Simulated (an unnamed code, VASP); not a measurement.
**Two plane-wave programs on Si3Ge**

```
Si Ge
1.0
    -1.93427   -3.35025    0.00000
     0.00000    0.00000   -6.39708
     5.80291   -3.35031    0.00000
Si Ge
6 2
Direct
  0.00000 0.93602 0.66698
  0.00000 0.43471 0.33857
  0.50000 0.43562 0.82812
  0.00000 0.56398 0.66698
  0.00000 0.06529 0.33857
  0.50000 0.06438 0.82812
  0.50000 0.94194 0.16633
  0.50000 0.55806 0.16633
```

Alike in both runs: functional r2SCAN; k mesh 10 × 6 × 6; occupations gaussian, width 0.1 eV; no spin polarisation.

The unnamed code relaxed the structure, and its values are those at the end. VASP's run is a single point on that final structure, the one shown.

```csv
,VASP,unnamed code
version,VASP 6.6.1,unnamed code
potentials or method,"VASP PAW PBE potentials, release 64 (Si, Ge_d)","scalar-relativistic, plane waves, PAW"
plane-wave cutoff (eV),520,500
valence electrons in the cell,52,52
```

|  | VASP | unnamed code | unnamed code less VASP |
| --- | --- | --- | --- |
| gap on the k mesh at the Fermi level (eV) | 0.41 | 0.40 | -0.007 |
| least direct gap on the mesh (eV) | 0.59 | 0.58 | -0.007 |
| pressure (GPa) | -0.2 | 0.0 | +0.15 |
| rms of the force components (eV/Å) | 0.009 | 0.002 | -0.0068 |

VASP's potentials were made for PBE, not for r2SCAN. With one functional, cell and mesh, what is left measures potentials, basis and numerics.

Cost of the runs:

|  | unnamed code | VASP |
| --- | --- | --- |
| wall time | 181 s | not given |
| run on | 1 thread | 1 core |
| processor | Intel Xeon 6975P-C (Granite Rapids) | virtual AMD Turin |
| launch command | `dft run input.yaml --threads 1 --pin off --max-ram 2560MiB --backend cpu --events-out ev --progress --plain --runs-dir out` | `mpirun -np 1 vasp_std > vasp.out` |

Each run was timed once on a shared host, so it is rough. The unnamed code's time covers its whole relaxation, of 4 steps. The unnamed code was a development build. These times show the scale of the cost.
